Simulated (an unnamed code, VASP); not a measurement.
## Two plane-wave programs on BaTiO3

```
Ba Ti O
1.0
     2.86307    1.65299    2.35630
    -2.86307    1.65299    2.35630
     0.00000   -3.30599    2.35630
Ba Ti O
1 1 3
Direct
  0.98373 0.98373 0.98373
  0.51919 0.51919 0.51919
  0.48839 0.48839 0.97777
  0.48839 0.97777 0.48839
  0.97777 0.48839 0.48839
```

Change from the starting cell: all Ba atoms moved +0.150 Å, as atom 1 towards its neighbour atom 2 (Ti) at 3.434 Å.

Alike in both runs: task single point; functional PBE; k mesh 6 × 6 × 6; occupations gaussian, width 0.05 eV; no spin polarisation.

|  | VASP | unnamed code |
| --- | --- | --- |
| version | VASP 6.6.1 | unnamed code |
| potentials or method | VASP PAW PBE potentials, release 64 (Ba_sv, Ti_sv, O_h) | scalar-relativistic, plane waves, PAW |
| plane-wave cutoff (eV) | 1340 | 420 |
| valence electrons in the cell | 40 | 40 |

```tsv
	VASP	unnamed code	unnamed code less VASP
gap on the k mesh at the Fermi level (eV)	2.56	2.61	+0.048
least direct gap on the mesh (eV)	3.09	3.10	+0.012
pressure (GPa)	1.5	0.2	-1.31
traceless stress, the component that is largest in VASP (GPa)	0.39	0.42	+0.030
rms of the force components (eV/Å)	0.250	0.235	-0.0152
```

Atom by atom the forces differ by 0.026 eV/Å (rms over components).

Spin-orbit coupling is off throughout.

Time and hardware:

- unnamed code: 5 s of wall time on 1 thread of an Arm Neoverse V2, started by `dft run input.yaml --threads 1 --pin off --max-ram 2560MiB --backend cpu --events-out ev --progress --plain --runs-dir out`.

Each time is that of a single run on a host shared with other jobs, which can slow it. A run may also have computed things that aren't shown. The unnamed code was a development build. These times show the scale of the cost.
